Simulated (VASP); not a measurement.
# In3O (Pm-3m) in VASP: notebook, part 2 of 2

VASP 6.6.1.

## 3. Single point, PBE

This run uses another cell than the first one, of 29.71 Å³/atom.

File INCAR:

```
ALGO = Normal
EDIFF = 1E-6
ENCUT = 600
GGA = PE
GGA_COMPAT = F
ISIF = 2
ISMEAR = 0
LASPH = T
LCHARG = F
LREAL = F
LWAVE = F
NBANDS = 30
NELM = 120
PREC = Accurate
SIGMA = 0.2
```

File KPOINTS:

```
k-points
0
Gamma
  4 4 4
```

File POSCAR:

```
In3O
1.0
    4.9164867999      0.0000000000      0.0000000000
    0.0000000000      4.9164867999      0.0000000000
    0.0000000000      0.0000000000      4.9164867999
In O
3 1
Direct
    0.0000000000      0.5000000000      0.5000000000
    0.5000000000      0.0000000000      0.5000000000
    0.5000000000      0.5000000000      0.0000000000
    0.5000000000      0.5000000000      0.5000000000
```

Potentials or basis: VASP PAW PBE potentials, release 64 (In_d, O).

On the command line:

```console
cat potpaw_PBE.64/In_d/POTCAR potpaw_PBE.64/O/POTCAR > POTCAR
mpirun -np 1 vasp_std > vasp.out
```

OUTCAR:

```text
EDIFF = 1E-6
   ENCUT = 600
   GGA = PE
   ISIF = 2
   ISMEAR = 0
   LASPH = T
   LREAL = F
   NELM = 120
   PREC = Accurate

 ion  position               nearest neighbor table
   1  0.000  0.500  0.500-   4 2.46   4 2.46   2 3.48   3 3.48   2 3.48   2 3.48   3 3.48   3 3.48
                             3 3.48   2 3.48
   2  0.500  0.000  0.500-   4 2.46   4 2.46   1 3.48   3 3.48   1 3.48   3 3.48   3 3.48   3 3.48
                             1 3.48   1 3.48
   3  0.500  0.500  0.000-   4 2.46   4 2.46   1 3.48   1 3.48   2 3.48   2 3.48   2 3.48   2 3.48
                             1 3.48   1 3.48
   4  0.500  0.500  0.500-   1 2.46   2 2.46   3 2.46   3 2.46   2 2.46   1 2.46

  LATTYP: Found a simple cubic cell.
 ALAT       =     4.9164867999

  Lattice vectors:

 A1 = (   4.9164867999,   0.0000000000,   0.0000000000)
 A2 = (   0.0000000000,   4.9164867999,   0.0000000000)
 A3 = (   0.0000000000,   0.0000000000,   4.9164867999)

Analysis of symmetry for initial positions (statically):
=====================================================================
 Subroutine PRICEL returns:
 Original cell was already a primitive cell.

 Routine SETGRP: Setting up the symmetry group for a
 simple cubic supercell.

 Subroutine GETGRP returns: Found 48 space group operations
 (whereof 48 operations were pure point group operations)
 out of a pool of 48 trial point group operations.

The static configuration has the point symmetry O_h .

Analysis of symmetry for dynamics (positions and initial velocities):
=====================================================================
 Subroutine PRICEL returns:
 Original cell was already a primitive cell.

 Routine SETGRP: Setting up the symmetry group for a
 simple cubic supercell.

 Subroutine GETGRP returns: Found 48 space group operations
[... 108 lines left out ...]
   EFERMI_NEDOS =   21; number of points for ismear=-14 and -15
   IALGO  =     38    algorithm
   IMIX   =      4    mixing-type and parameters
     AMIX     =   0.40;   BMIX     =  1.00
     AMIX_MAG =   1.60;   BMIX_MAG =  1.00
  volume/ion in A,a.u.               =      29.71       200.49
  Fermi-wavevector in a.u.,A,eV,Ry     =   1.184379  2.238152 19.085630  1.402754
  Thomas-Fermi vector in A             =   2.320595
   LORBIT       =      0    0 simple, 1 ext, 2 COOP (PROOUT), +10 PAW based schemes
   GGA     = PE    functional components
   LHFCALC =     F    Hartree Fock is set to
   AEXX    =    0.0000 exact exchange contribution
   IVDW    =     0    specifies the selected vdW correction
   LEPSILON=     F    determine dielectric tensor
   LRPA    =     F    only Hartree local field effects (RPA)
 non-spin polarized calculation
 Gauss-broadening in eV      SIGMA  =   0.20
  energy-cutoff  :      600.00
  volume of cell :      118.84
 maximum number of plane-waves:      3984
 NGX is ok and might be reduce to    40

 number of electron      44.9999982 magnetization

 Free energy of the ion-electron system (eV)
  ---------------------------------------------------
  ext. energy  EPLUGINS =         0.00000000
  ---------------------------------------------------
  free energy    TOTEN  =       -12.87488104 eV

  energy without entropy =      -12.83067439  energy(sigma->0) =      -12.85277772

 E-fermi :   3.9986     XC(G=0):  -8.6396

 val. band max:        3.9876068966   @ k =   0.5000   0.2500   0.0000
 cond. band min:       4.0128513390   @ k =   0.5000   0.5000   0.5000
 fundamental gap:      0.0252444424
 Fermi energy:         3.9985547196

 k-point     1 :       0.0000    0.0000    0.0000
  band No.  band energies     occupation
      1     -14.1233      2.00000
      2     -10.4465      2.00000
      3     -10.4465      2.00000
      4     -10.4465      2.00000
      5     -10.4050      2.00000
      6     -10.4050      2.00000
[... 319 lines left out ...]
     29      11.4570      0.00000
     30      12.2398      0.00000

------------------------ aborting loop because EDIFF is reached ----------------------------------------

  FORCE on cell =-STRESS in cart. coord.  units (eV):
  Direction    XX          YY          ZZ          XY          YZ          ZX
  --------------------------------------------------------------------------------------
  -------------------------------------------------------------------------------------
  Total        0.0052078      0.0052078      0.0052078      0.0000000      0.0000000     -0.0000000
  in kB        0.0702108      0.0702108      0.0702108      0.0000000      0.0000000     -0.0000000
  external PRESSURE =       0.0702108 kB  Pullay stress =       0.0000000 kB

 VOLUME and BASIS-vectors are now :
 -----------------------------------------------------------------------------
  energy-cutoff  :      600.00
  volume of cell :      118.84
      direct lattice vectors                 reciprocal lattice vectors
     4.916486800  0.000000000  0.000000000     0.203397271  0.000000000  0.000000000
     0.000000000  4.916486800  0.000000000     0.000000000  0.203397271  0.000000000
     0.000000000  0.000000000  4.916486800     0.000000000  0.000000000  0.203397271

 POSITION                                       TOTAL-FORCE (eV/Angst)
 -----------------------------------------------------------------------------------
      0.00000      2.45824      2.45824         0.000000      0.000000      0.000000
      2.45824      0.00000      2.45824         0.000000      0.000000      0.000000
      2.45824      2.45824      0.00000         0.000000      0.000000      0.000000
      2.45824      2.45824      2.45824         0.000000      0.000000      0.000000
 -----------------------------------------------------------------------------------
    total drift:                               -0.000000     -0.000000     -0.000000

  FREE ENERGIE OF THE ION-ELECTRON SYSTEM (eV)
  ---------------------------------------------------
  free  energy   TOTEN  =       -12.8748810421 eV

  energy  without entropy=      -12.8306743887  energy(sigma->0) =      -12.85277772
```

OSZICAR:

```text
N       E                     dE             d eps       ncg     rms          rms(c)
DAV:   1     0.474696535508E+03    0.47470E+03   -0.23056E+04   600   0.201E+03
DAV:   2     0.562149766953E+02   -0.41848E+03   -0.40567E+03   606   0.485E+02
DAV:   3    -0.123605571210E+02   -0.68576E+02   -0.65619E+02   794   0.193E+02
[... 11 lines left out ...]
DAV:  15    -0.128748809313E+02    0.77483E-05   -0.22221E-04   754   0.835E-02    0.162E-02
DAV:  16    -0.128748817690E+02   -0.83771E-06   -0.21338E-05   760   0.270E-02    0.113E-02
DAV:  17    -0.128748882814E+02   -0.65124E-05   -0.15876E-05   774   0.175E-02    0.261E-02
DAV:  18    -0.128748807304E+02    0.75510E-05   -0.24001E-05   740   0.227E-02    0.861E-03
DAV:  19    -0.128748810421E+02   -0.31173E-06   -0.15390E-06   484   0.614E-03
   1 F= -.12874881E+02 E0= -.12852778E+02  d E =-.442067E-01
```

stdout:

```text
POSCAR found type information on POSCAR InO
 POSCAR found :  2 types and       4 ions
 scaLAPACK will be used
 LDA part: xc-table for (Slater+PW92), standard interpolation
 POSCAR, INCAR and KPOINTS ok, starting setup
 FFT: planning ... GRIDC
 FFT: planning ... GRID_SOFT
 FFT: planning ... GRID
 WAVECAR not read
 entering main loop
```

Wall time 45 s (1 thread of Intel Xeon (Emerald Rapids), shared host); peak memory 0.25 GiB.

What came out:

| Property | Result |
| --- | --- |
| Free energy | -12.8749 eV |
| Pressure | 0.0 GPa |
| Band gap on the k mesh | zero (an odd number of electrons rules out a gap without spin polarisation) |

Caveat: spin-orbit coupling is left out, which moves the levels of the heavy elements.

The gap in the log of VASP goes by the Fermi energy; the results here count the filled bands.